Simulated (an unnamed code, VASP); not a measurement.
# One calculation of Cu5Ru2Au, two programs

```xyz
16
Lattice="-3.7752 3.7441 -3.7261 3.8159 3.8166 3.7579 3.7553 -3.7758 -3.7380" Properties=species:S:1:pos:R:3 pbc="T T T"
Cu    5.6290    1.9511    0.0289
Cu    3.8542    3.7482    0.0082
Cu    1.8906   -0.0126   -1.8836
Cu    3.8042    1.9172   -1.8179
Cu   -0.0410    3.8080   -3.6794
Cu   -1.9480    1.9698   -3.7270
Cu    1.9719    1.8317   -0.0009
Cu    0.0715    5.6261   -1.8422
Cu   -1.8623    3.7071   -1.8723
Cu    3.6713    0.0525   -3.7879
Ru    1.9039    1.9346   -3.6295
Ru    0.1014    1.8466   -1.7865
Ru    1.8832    3.6953   -1.8730
Ru    7.5096    0.0681   -0.0372
Au    3.7374   -1.9000   -1.8279
Au    5.6466    0.0562   -1.9879
```

Alike in both runs: functional PBE; k mesh 3 × 3 × 3; occupations gaussian, width 0.1 eV; no spin polarisation.

The unnamed code relaxed the structure, and its values are those at the end. VASP's run is a single point on that final structure, the one shown.

|  | VASP | unnamed code |
| --- | --- | --- |
| version | VASP 6.6.1 | unnamed code |
| potentials or method | VASP PAW PBE potentials, release 64 (Cu, Ru_pv, Au) | scalar-relativistic, plane waves, PAW |
| plane-wave cutoff (eV) | 600 | 420 |
| valence electrons in the cell | 188 | 292 |

The unnamed code gave:

- gap on the k mesh at the Fermi level (eV): none
- pressure (GPa): 0.1
- rms of the force components (eV/Å): 0.013

Task: What did VASP give for the same quantities?

Result: gap on the k mesh at the Fermi level (eV): none; pressure (GPa): 0.4; rms of the force components (eV/Å): 0.017.

A gap of «none» marks a metal or a gap that the smearing closes. VASP's potentials hold 188 valence electrons a cell and the unnamed code's 292, so a difference there can come from the potentials and not from the codes.

The k mesh is coarse, so the values compare programs but aren't converged. Neither program's run includes spin-orbit coupling.

Cost of the runs:

|  | unnamed code | VASP |
| --- | --- | --- |
| wall time | 109 s | not given |
| run on | 4 threads | 1 core |
| processor | Intel Xeon Platinum 8488C (Sapphire Rapids) | virtual AMD Turin |
| launch command | `dft run input.yaml --threads 4 --pin off --max-ram 9216MiB --backend cpu --events-out ev --progress --plain --runs-dir out` | `mpirun -np 1 vasp_std > vasp.out` |

Each run was timed once on a host shared with other jobs, which can slow it. The unnamed code's time covers its whole relaxation, of 6 steps. The unnamed code was a development build.
